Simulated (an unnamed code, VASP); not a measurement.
BN in VASP and in the unnamed code

```xyz
4
Lattice="0.0000 2.4138 2.4138 2.4138 0.0000 2.4138 2.4138 2.4138 0.0000" Properties=species:S:1:pos:R:3 pbc="T T T"
B     0.0000    0.0000    0.0000
B     1.2069    1.2069    1.2069
N     2.4138    2.4138    2.4138
N     3.6206    3.6206    3.6206
```

Alike in both runs: task relaxation of cell and atoms; functional r2SCAN; k mesh 16 × 16 × 16; occupations gaussian, width 0.1 eV; no spin polarisation.

|  | VASP | unnamed code |
| --- | --- | --- |
| version | VASP 6.6.1 | unnamed code |
| potentials or method | VASP PAW PBE potentials, release 64 (B, N) | scalar-relativistic, plane waves, PAW |
| plane-wave cutoff (eV) | 660 | 500 |
| valence electrons in the cell | 16 | 16 |

|  | VASP | unnamed code | unnamed code less VASP |
| --- | --- | --- | --- |
| gap on the k mesh at the Fermi level, each at its own relaxed structure (eV) | none | none | - |
| relaxed volume (Å³/atom) | 7.01 | 7.02 | +0.007 |
| relaxed length of the cell vector where the two differ most in proportion (Å) | 3.410 | 3.411 | +0.0011 |

VASP's potentials were made for PBE, not for r2SCAN. A gap of «none» marks a metal or a gap that the smearing closes.

Run times:

|  | VASP | unnamed code |
| --- | --- | --- |
| wall time | not given | 26 s |
| run on | 1 core | 1 thread |
| processor | virtual AMD Turin | Arm Neoverse V2 |
| launch command | `mpirun -np 1 vasp_std > vasp.out` | `dft run input.yaml --threads 1 --pin off --max-ram 3072MiB --backend cpu --events-out ev --progress --plain --runs-dir out` |

Each time is that of a single run on a shared host, so it is rough. The unnamed code's time covers its whole relaxation, of 4 steps. The unnamed code was a development build. These times show the scale of the cost.
